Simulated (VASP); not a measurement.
A run of VASP 6.6.1 is set up as follows.

Contents of POSCAR:

```
NaH20BrO10
1.0
    7.2329760000      0.0000000000      0.0000000000
    0.0000000000      7.2329760000      0.0000000000
    0.0000000000      0.0000000000      7.2329760000
O H Na Br
10 20 1 1
Direct
    0.0146412763      1.0943351672      0.9446872214
    0.0012166500      0.0453478623      0.4383258012
    0.2958809762      0.3403854790      0.2196882722
    0.6969192211      0.2542383661      0.4614974528
   -0.0045486118      0.6103435156      0.3516533167
    0.7034172379      0.4443537487      0.0393890426
    0.5636269220      0.8812831675      0.8422674152
    0.4605987909      0.5313027445      0.6296440082
    0.4178639608      0.2104251417      0.8686189474
    0.9030584368      0.6968224421      0.8164689057
    0.1430254988      1.1021327874      0.9043995169
   -0.0127886502      0.9585266148      0.9481574389
   -0.0571825484      0.0966683700      0.5488888668
    0.1334858570      0.0018388005      0.4475889316
    0.3549438018      0.4562852137      0.1881245009
    0.3359474717      0.2545425286      0.1305963133
    0.6288282997      0.3423763607      0.5398745966
    0.6000849443      0.1776861972      0.4152785797
    0.0935023150      0.6872413236      0.3039689334
   -0.1129687144      0.6837572805      0.3319933593
    0.6284273583      0.5200763835      0.1220521124
    0.6217910857      0.3515150610     -0.0056684828
    0.5487782622      0.8373316875      0.9743015876
    0.6883611946      0.8829560612      0.8349260387
    0.4994348108      0.6373725006      0.6980252665
    0.3995312579      0.5924532309      0.5274315856
    0.4198271915      0.2940836524      0.7696970099
    0.4724611280      0.0971937416      0.8314143445
    0.9390463898      0.6571707137      0.6936287359
    0.8365436302      0.6082282037      0.8800388664
    0.9332949536      0.3004157625      0.2353526405
    0.4441601908      0.7629777840      0.2496621031
```

Contents of INCAR.step1:

```
SYSTEM = NaH20BrO10
PREC = Accurate ; ENCUT = 520
ISMEAR = -1 ; SIGMA = 0.02
LREAL = Auto ; LASPH = .TRUE.
NELM = 60 ; NBANDS = 69
GGA = PE ; ALGO = Normal
EDIFF = 1E-4 ; LWAVE = .TRUE.
LCHARG = .FALSE.
```

The input INCAR.step2:

```
SYSTEM = NaH20BrO10
PREC = Accurate ; ENCUT = 520
EDIFF = 1E-7 ; ISMEAR = -1
SIGMA = 0.02 ; LREAL = Auto
LASPH = .TRUE. ; NELM = 60
ALGO = Normal ; ISIF = 2
LWAVE = .FALSE. ; LCHARG = .FALSE.
METAGGA = R2SCAN ; LMIXTAU = .TRUE.
IVDW = 12 ; VDW_S6 = 1.0
VDW_S8 = 0.78981345 ; VDW_A1 = 0.49484001
VDW_A2 = 5.73083694 ; NBANDS = 69
ISTART = 1
```

The input KPOINTS:

```
regular mesh
0
G
  1 1 1
  0 0 0
```

Potentials or basis: VASP PAW PBE potentials, release 64 (O, H, Na_pv, Br).

Command:

```bash
$ cat potpaw_PBE.64/O/POTCAR potpaw_PBE.64/H/POTCAR potpaw_PBE.64/Na_pv/POTCAR potpaw_PBE.64/Br/POTCAR > POTCAR
$ cp INCAR.step1 INCAR
$ mpirun -np 1 vasp_gam > vasp.out
$ cp INCAR.step2 INCAR
$ mpirun -np 1 vasp_gam > vasp.out
```

Estimate the band gap on the k mesh.

4.60 eV.

Predict the dispersion energy per atom.

-0.020 eV.

Stress tensor (GPa, compression positive):
```
 0.75  0.54  0.01
 0.54  0.62 -0.18
 0.01 -0.18  0.10
```

Caveat: the k points lie up to 0.87 Å⁻¹ apart; the PAW data sets were made with another functional, which shifts forces and pressure a little.

Cost: the r2SCAN+D3(BJ) single point behind this (32 atoms in its input) needed 3.1 min of wall time on one MPI rank of Intel Xeon Platinum 8559C (Emerald Rapids). The host was shared with other jobs, which can slow a run.
